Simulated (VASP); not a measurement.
# Sn3Se (P4mm) in VASP: a series of runs

The runs below take Sn3Se through single point, with PBE.

Program: VASP 6.6.1. These are calculated values, not measurements. Logs are shortened: lines on timing, memory, paths and dates and some standing lists are left out, and cuts for length are marked.

## 1. The cell of the first run

It takes space group P4mm (No. 99, tetragonal). Conventional cell: a = 4.753 Å, b = 4.753 Å, c = 4.753 Å, α = 90.00°, β = 90.00°, γ = 90.00°. Sn (site symmetry 2mm) has 4 Se at 3.07 to 3.68 Å and 8 Sn at 3.36 Å within 4.0 Å. Sn (site symmetry 4mm) has 8 Sn at 3.36 Å and 4 Se at 3.39 Å within 4.4 Å. Within 4.0 Å of Se (site symmetry 4mm) lie 12 Sn at 3.07 to 3.68 Å.

## 2. Single point, PBE (all Sn atoms moved +0.438 Å, as atom 1 along Cartesian [0 1 0])

File INCAR:

```
PREC = Accurate
ENCUT = 520
EDIFF = 1E-7
ISMEAR = 0
SIGMA = 0.15
LREAL = F
LASPH = T
NELM = 60
ALGO = Normal
ISIF = 2
LWAVE = F
LCHARG = F
GGA = PE
NBANDS = 32
```

File KPOINTS:

```
regular mesh
0
Gamma
  10 10 10
```

File POSCAR:

```
Sn3Se
1.0
    4.7527271798      0.0000000000      0.0000000000
    0.0000000000      4.7527271798      0.0000000000
    0.0000000000      0.0000000000      4.7527271798
Sn Se
3 1
Direct
    0.0000000000      0.5920524119      0.5000000000
    0.5000000000      0.0920524119      0.5000000000
    0.5000000000      0.5920524119      0.0000000000
    0.0000000000      0.0000000000      0.0000000000
```

Potentials or basis: VASP PAW PBE potentials, release 64 (Sn_d, Se).

The run is started by

```bash
cat potpaw_PBE.64/Sn_d/POTCAR potpaw_PBE.64/Se/POTCAR > POTCAR
mpirun -np 1 vasp_std > vasp.out
```

OUTCAR:

```text
PREC = Accurate
   ENCUT = 520
   EDIFF = 1E-7
   ISMEAR = 0
   LREAL = F
   LASPH = T
   NELM = 60
   ISIF = 2
   GGA = PE

 ion  position               nearest neighbor table
   1  0.000  0.592  0.500-   4 3.07   4 3.07   2 3.36   3 3.36   3 3.36   2 3.36   2 3.36   3 3.36
                             3 3.36   2 3.36
   2  0.500  0.092  0.500-   1 3.36   3 3.36   3 3.36   1 3.36   3 3.36   3 3.36   1 3.36   1 3.36

   3  0.500  0.592  0.000-   4 3.07   4 3.07   1 3.36   1 3.36   2 3.36   2 3.36   2 3.36   1 3.36
                             2 3.36   1 3.36
   4  0.000  0.000  0.000-   1 3.07   3 3.07   1 3.07   3 3.07

  LATTYP: Found a simple cubic cell.
 ALAT       =     4.7527271798

  Lattice vectors:

 A1 = (   4.7527271798,   0.0000000000,   0.0000000000)
 A2 = (   0.0000000000,   4.7527271798,   0.0000000000)
 A3 = (   0.0000000000,   0.0000000000,   4.7527271798)

Analysis of symmetry for initial positions (statically):
=====================================================================
 Subroutine PRICEL returns:
 Original cell was already a primitive cell.

 Routine SETGRP: Setting up the symmetry group for a
 simple cubic supercell.

 Subroutine GETGRP returns: Found  8 space group operations
 (whereof  8 operations were pure point group operations)
 out of a pool of 48 trial point group operations.

The static configuration has the point symmetry C_4v.

Analysis of symmetry for dynamics (positions and initial velocities):
=====================================================================
 Subroutine PRICEL returns:
 Original cell was already a primitive cell.

 Routine SETGRP: Setting up the symmetry group for a
 simple cubic supercell.

 Subroutine GETGRP returns: Found  8 space group operations
 (whereof  8 operations were pure point group operations)
 out of a pool of 48 trial point group operations.

The dynamic configuration has the point symmetry C_4v.

 Subroutine INISYM returns: Found  8 space group operations
 (whereof  8 operations are pure point group operations),
 and found     1 'primitive' translations

----------------------------------------------------------------------------------------

                                     Primitive cell

  volume of cell :     107.3566

  direct lattice vectors                    reciprocal lattice vectors
     4.752727180  0.000000000  0.000000000     0.210405513  0.000000000  0.000000000
     0.000000000  4.752727180  0.000000000     0.000000000  0.210405513  0.000000000
     0.000000000  0.000000000  4.752727180     0.000000000  0.000000000  0.210405513

  length of vectors
     4.752727180  4.752727180  4.752727180     0.210405513  0.210405513  0.210405513

  position of ions in fractional coordinates (direct lattice)
     0.000000000  0.592052412  0.500000000
     0.500000000  0.092052412  0.500000000
     0.500000000  0.592052412  0.000000000
     0.000000000  0.000000000  0.000000000

  ion indices of the primitive-cell ions
   primitive index   ion index
                 1           1
                 2           2
                 3           3
                 4           4

----------------------------------------------------------------------------------------

 KPOINTS: regular mesh

Automatic generation of k-mesh.
 Grid dimensions read from file:
 generate k-points for:   10   10   10

 Generating k-lattice:

  Cartesian coordinates                     Fractional coordinates (reciprocal lattice)
     0.021040551  0.000000000  0.000000000     0.100000000  0.000000000  0.000000000
     0.000000000  0.021040551  0.000000000     0.000000000  0.100000000  0.000000000
     0.000000000  0.000000000  0.021040551     0.000000000  0.000000000  0.100000000

  Length of vectors
     0.021040551  0.021040551  0.021040551

  Shift w.r.t. Gamma in fractional coordinates (k-lattice)
     0.000000000  0.000000000  0.000000000

 Subroutine IBZKPT returns following result:
 ===========================================

 Found    126 irreducible k-points:

 Following reciprocal coordinates:
            Coordinates               Weight
  0.000000  0.000000  0.000000      1.000000
  0.100000  0.000000  0.000000      4.000000
  0.000000  0.100000  0.000000      2.000000
  0.200000  0.000000  0.000000      4.000000
  0.000000  0.200000  0.000000      2.000000
  0.300000  0.000000  0.000000      4.000000
[... 16 lines left out ...]
  0.500000  0.100000  0.000000      4.000000
  0.000000  0.500000  0.100000      4.000000
 [... further k-points ...]
   k-points           NKPTS =    126   k-points in BZ     NKDIM =    126   number of bands    NBANDS=     32
   number of dos      NEDOS =    301   number of ions     NIONS =      4
   total plane-waves  NPLWV =  46656
   dimension x,y,z NGX =    36 NGY =   36 NGZ =   36
   dimension x,y,z NGXF=    72 NGYF=   72 NGZF=   72
   ions per type =               3   1
   NGX,Y,Z   is equivalent  to a cutoff of  12.59, 12.59, 12.59 a.u.
   NGXF,Y,Z  is equivalent  to a cutoff of  25.18, 25.18, 25.18 a.u.
 SYSTEM =  unknown system
   PREC   = accura    normal or accurate (medium, high low for compatibility)
   ISTART =      0    job   : 0-new  1-cont  2-samecut
   ICHARG =      2    charge: 1-file 2-atom 10-const
   ISPIN  =      1    spin polarized calculation?
   LNONCOLLINEAR =      F non collinear calculations
   LSORBIT =      F    spin-orbit coupling
   LASPH  =      T    aspherical Exc in radial PAW
   ENCUT  =  520.0 eV  38.22 Ry    6.18 a.u.   8.84  8.84  8.84*2*pi/ulx,y,z
   NELM   =     60;   NELMIN=  2; NELMDL= -5     # of ELM steps
   EDIFF  = 0.1E-06   stopping-criterion for ELM
   LREAL  =      F    real-space projection
   EDIFFG = 0.1E-05   stopping-criterion for IOM
   NSW    =      0    number of steps for IOM
   IBRION =     -1    ionic relax: 0-MD 1-quasi-New 2-CG
   NFREE  =      0    steps in history (QN), initial steepest desc. (CG)
   ISIF   =      2    stress and relaxation
   ISYM   =      2    0-nonsym 1-usesym 2-fastsym
   POTIM  = 0.5000    time-step for ionic-motion
   TEBEG  =    0.0;   TEEND  =   0.0 temperature during run
   PSTRESS=    0.0 pullay stress
   NELECT =      48.0000    total number of electrons
   NUPDOWN=      -1.0000    fix difference up-down
   EMIN   =  10.00;   EMAX   =-10.00  energy-range for DOS
   EFERMI =   0.00;   METHOD = LEGACY
   ISMEAR =     0;   SIGMA  =   0.15  broadening in eV -4-tet -1-fermi 0-gaus
   EFERMI_NEDOS =   21; number of points for ismear=-14 and -15
   IALGO  =     38    algorithm
   IMIX   =      4    mixing-type and parameters
     AMIX     =   0.40;   BMIX     =  1.00
     AMIX_MAG =   1.60;   BMIX_MAG =  1.00
  volume/ion in A,a.u.               =      26.84       181.12
  Fermi-wavevector in a.u.,A,eV,Ry     =   1.251831  2.365618 21.321428  1.567081
  Thomas-Fermi vector in A             =   2.385760
   LORBIT       =      0    0 simple, 1 ext, 2 COOP (PROOUT), +10 PAW based schemes
   GGA     = PE    functional components
   LHFCALC =     F    Hartree Fock is set to
   AEXX    =    0.0000 exact exchange contribution
   IVDW    =     0    specifies the selected vdW correction
   LEPSILON=     F    determine dielectric tensor
   LRPA    =     F    only Hartree local field effects (RPA)
 non-spin polarized calculation
 Gauss-broadening in eV      SIGMA  =   0.15
  energy-cutoff  :      520.00
  volume of cell :      107.36
 maximum number of plane-waves:      2945
 NGX is ok and might be reduce to    36

 number of electron      47.9999998 magnetization

 Free energy of the ion-electron system (eV)
  ---------------------------------------------------
  ext. energy  EPLUGINS =         0.00000000
  ---------------------------------------------------
  free energy    TOTEN  =       -14.83660689 eV

  energy without entropy =      -14.80834233  energy(sigma->0) =      -14.82247461

 E-fermi :   7.1912     XC(G=0): -10.1163

 val. band max:        7.1850979296   @ k =   0.5000   0.3000   0.3000
 cond. band min:       7.2007299233   @ k =   0.2000   0.2000   0.2000
 fundamental gap:      0.0156319938
 Fermi energy:         7.1912399336

 k-point     1 :       0.0000    0.0000    0.0000
  band No.  band energies     occupation
      1     -14.6275      2.00000
      2     -14.6246      2.00000
      3     -14.6246      2.00000
      4     -14.5978      2.00000
      5     -14.5971      2.00000
      6     -14.5765      2.00000
[... 24 lines left out ...]
     31      12.7297      0.00000
     32      12.7508      0.00000

 k-point     2 :       0.1000    0.0000    0.0000
  band No.  band energies     occupation
      1     -14.6235      2.00000
      2     -14.6225      2.00000
      3     -14.6196      2.00000
      4     -14.5967      2.00000
      5     -14.5946      2.00000
      6     -14.5734      2.00000
[... 24 lines left out ...]
     31      12.4960      0.00000
     32      12.9318      0.00000

 k-point     3 :       0.0000    0.1000    0.0000
  band No.  band energies     occupation
      1     -14.6265      2.00000
      2     -14.6195      2.00000
      3     -14.6195      2.00000
      4     -14.5974      2.00000
      5     -14.5943      2.00000
      6     -14.5732      2.00000
[... 24 lines left out ...]
     31      12.8028      0.00000
     32      12.8897      0.00000

 k-point     4 :       0.2000    0.0000    0.0000
  band No.  band energies     occupation
      1     -14.6207      2.00000
      2     -14.6081      2.00000
      3     -14.6055      2.00000
      4     -14.5954      2.00000
      5     -14.5859      2.00000
      6     -14.5644      2.00000
[... 24 lines left out ...]
     31      12.3152      0.00000
     32      12.8702      0.00000

 k-point     5 :       0.0000    0.2000    0.0000
  band No.  band energies     occupation
      1     -14.6238      2.00000
      2     -14.6052      2.00000
      3     -14.6052      2.00000
      4     -14.5963      2.00000
      5     -14.5863      2.00000
      6     -14.5635      2.00000
[... 584 lines left out ...]
     31      11.7471      0.00000
     32      13.8938      0.00000

 k-point    22 :       0.1000    0.0000    0.4000
  band No.  band energies     occupation
      1     -14.6090      2.00000
      2     -14.5923      2.00000
      3     -14.5704      2.00000
      4     -14.5650      2.00000
      5     -14.5542      2.00000
      6     -14.5391      2.00000
[... 24 lines left out ...]
     31      11.7038      0.00000
     32      13.9610      0.00000

 k-point    23 :       0.5000    0.1000    0.0000
  band No.  band energies     occupation
      1     -14.6077      2.00000
      2     -14.5919      2.00000
      3     -14.5630      2.00000
      4     -14.5587      2.00000
      5     -14.5478      2.00000
      6     -14.5369      2.00000
[... 24 lines left out ...]
     31      11.2419      0.00000
     32      14.3515      0.00000

 k-point    24 :       0.0000    0.5000    0.1000
  band No.  band energies     occupation
      1     -14.6109      2.00000
      2     -14.5933      2.00000
      3     -14.5624      2.00000
      4     -14.5561      2.00000
      5     -14.5486      2.00000
      6     -14.5382      2.00000
[... 24 lines left out ...]
     31      11.3263      0.00000
     32      14.0468      0.00000

 [... further k-points ...]

------------------------ aborting loop because EDIFF is reached ----------------------------------------

  FORCE on cell =-STRESS in cart. coord.  units (eV):
  Direction    XX          YY          ZZ          XY          YZ          ZX
  --------------------------------------------------------------------------------------
  -------------------------------------------------------------------------------------
  Total        0.8398211      0.0102236      0.8398211      0.0000000     -0.0000000     -0.0000000
  in kB       12.5333947      0.1525752     12.5333947      0.0000000     -0.0000000     -0.0000000
  external PRESSURE =       8.4064548 kB  Pullay stress =       0.0000000 kB

 VOLUME and BASIS-vectors are now :
 -----------------------------------------------------------------------------
  energy-cutoff  :      520.00
  volume of cell :      107.36
      direct lattice vectors                 reciprocal lattice vectors
     4.752727180  0.000000000  0.000000000     0.210405513  0.000000000  0.000000000
     0.000000000  4.752727180  0.000000000     0.000000000  0.210405513  0.000000000
     0.000000000  0.000000000  4.752727180     0.000000000  0.000000000  0.210405513

 POSITION                                       TOTAL-FORCE (eV/Angst)
 -----------------------------------------------------------------------------------
      0.00000      2.81386      2.37636         0.000000     -0.161865      0.000000
      2.37636      0.43750      2.37636         0.000000      0.235121     -0.000000
      2.37636      2.81386      0.00000        -0.000000     -0.161865     -0.000000
      0.00000      0.00000      0.00000        -0.000000      0.088610      0.000000
 -----------------------------------------------------------------------------------
    total drift:                                0.000000      0.001710     -0.000005

  FREE ENERGIE OF THE ION-ELECTRON SYSTEM (eV)
  ---------------------------------------------------
  free  energy   TOTEN  =       -14.8366068907 eV

  energy  without entropy=      -14.8083423308  energy(sigma->0) =      -14.82247461
```

Run time: 3.9 min. Hardware: 1 thread of Intel Xeon Platinum 8375C at 2.90GHz (Ice Lake), shared host; peak memory 0.46 GiB.

What came out:

```yaml
Free_energy: -14.8366 eV
Pressure: 0.8 GPa
Largest_force: 0.235 eV/Å
Band_gap_on_the_k_mesh: zero (bands 24 and 25 overlap by 2.39 eV)
```

Forces on the atoms (eV/Å):
```
Sn   0.000 -0.162  0.000
Sn   0.000  0.235  0.000
Sn   0.000 -0.162  0.000
Se   0.000  0.089  0.000
```

Stress tensor (GPa, compression positive):
```
1.25 0.00 0.00
0.00 0.02 0.00
0.00 0.00 1.25
```

Levels at points of the mesh, in eV from the Fermi level:
```tsv
k point	band 22	band 23	band 24	band 25	band 26	band 27
(0.00, 0.00, 0.00)	-3.80	-0.23	-0.04	-0.04	2.15	2.15
(0.50, 0.00, 0.00)	-2.55	-1.79	-1.01	-0.24	1.76	1.97
(0.00, 0.50, 0.00)	-2.02	-1.51	-1.51	-0.12	1.75	2.03
(0.50, 0.50, 0.00)	-2.10	-1.87	-0.65	-0.08	0.22	0.44
(0.50, 0.00, 0.50)	-2.06	-1.39	-0.69	0.05	0.19	0.19
(0.50, 0.50, 0.50)	-5.01	-4.73	1.92	1.92	2.15	5.78
```

Caveat: the cell differs from its parent crystal (all Sn atoms moved +0.438 Å, as atom 1 along Cartesian [0 1 0]); spin-orbit coupling is left out, which moves the levels of the heavy elements.

(Continued in part 2 of 2.)
